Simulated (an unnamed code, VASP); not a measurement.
Two plane-wave programs on MnS

The input INCAR:

```
SYSTEM = MnS
PREC = Accurate ; ENCUT = 520
EDIFF = 1E-6 ; ISMEAR = -1
SIGMA = 0.05 ; LREAL = .False.
LASPH = .True. ; NELM = 150
ALGO = Normal ; ISIF = 2
LWAVE = .False. ; LCHARG = .True.
ISPIN = 2 ; MAGMOM = 4 -4 0 0
LORBIT = 11 ; LMAXMIX = 4
GGA = PE ; LELF = .True.
LVHAR = .True. ; NBANDS = 31
```

File KPOINTS:

```
Automatic mesh
0
Gamma
  8 8 4
  0 0 0
```

POSCAR

```
MnS
1.0
    3.9535769233      0.0000000000      0.0000000000
   -1.9767884617      3.4238980514      0.0000000000
    0.0000000000      0.0000000000      6.3425288600
Mn S
2 2
Direct
    0.6666666667      0.3333333333      0.4988446700
    0.3333333333      0.6666666667      0.9988446700
    0.3333333333      0.6666666667      0.6261543000
    0.6666666667      0.3333333333      0.1261543000
```

Contents of input.yaml:

```yaml
crystal:
  lattice:
    - [3.9535769233, 0.0, 0.0]
    - [-1.9767884617, 3.4238980514, 0.0]
    - [0.0, 0.0, 6.34252886]
  atoms:
    - { symbol: Mn, position: [0.6666666667, 0.3333333333, 0.49884467], spin: 4.0 }
    - { symbol: Mn, position: [0.3333333333, 0.6666666667, 0.99884467], spin: -4.0 }
    - { symbol: S, position: [0.3333333333, 0.6666666667, 0.6261543] }
    - { symbol: S, position: [0.6666666667, 0.3333333333, 0.1261543] }
hamiltonian:
  xc: pbe
  pseudopotentials: { kind: paw }
magnetization:
  spin_polarized: true
kpoints:
  mp_grid: { grid: [8, 8, 4] }
scf:
  occupations: { method: fermi_dirac, width: 0.05 }
output:
  forces: true
  stress: true
  eigenvalues: true
```

Alike in both runs: task single point; functional PBE; k mesh 8 × 8 × 4; occupations fermi-dirac, width 0.05 eV; collinear spin.

|  | VASP | unnamed code |
| --- | --- | --- |
| version | VASP 6.6.1 | unnamed code |
| potentials or method | VASP PAW PBE potentials, release 64 (Mn_pv, S) | unnamed-code PAW |
| plane-wave cutoff (eV) | 520 | 420 |
| valence electrons in the cell | 38 | 42 |

The unnamed code gave:

```
gap on the k mesh at the Fermi level (eV)                     : 0.83
least direct gap on the mesh (eV)                             : 1.50
pressure (GPa)                                                : -0.5
traceless stress, the component that is largest in VASP (GPa) : -1.09
rms of the force components (eV/Å)                            : 0.095
net moment per atom (μB)                                      : 0.00
size of the moment on the site where the two differ most (μB) : 3.96
```

**Question.** What did VASP give for the same quantities?

**Answer.** gap on the k mesh at the Fermi level (eV): 0.82; least direct gap on the mesh (eV): 1.50; pressure (GPa): -0.5; traceless stress, the component that is largest in VASP (GPa): -1.09; rms of the force components (eV/Å): 0.094; net moment per atom (μB): 0.00; size of the moment on the site where the two differ most (μB): 4.15.

Site moments also hang on the region over which each program counts them. Atom by atom the forces differ by 0.001 eV/Å (rms over components). The functional is the same, so the differences come from potentials, cutoffs and numerics. VASP's potentials hold 38 valence electrons a cell and the unnamed code's 42, so a difference there can come from the potentials and not from the codes.

Run times:

- unnamed code: 12 s of wall time on 2 threads of an Arm Neoverse V1, started by `dft run input.yaml --threads 2 --pin off --max-ram 5632MiB --backend cpu --events-out ev --progress --plain --runs-dir out`.

Each time is that of a single run on a host shared with other jobs, which can slow it. A run may also have computed things that aren't shown. The unnamed code was a development build.
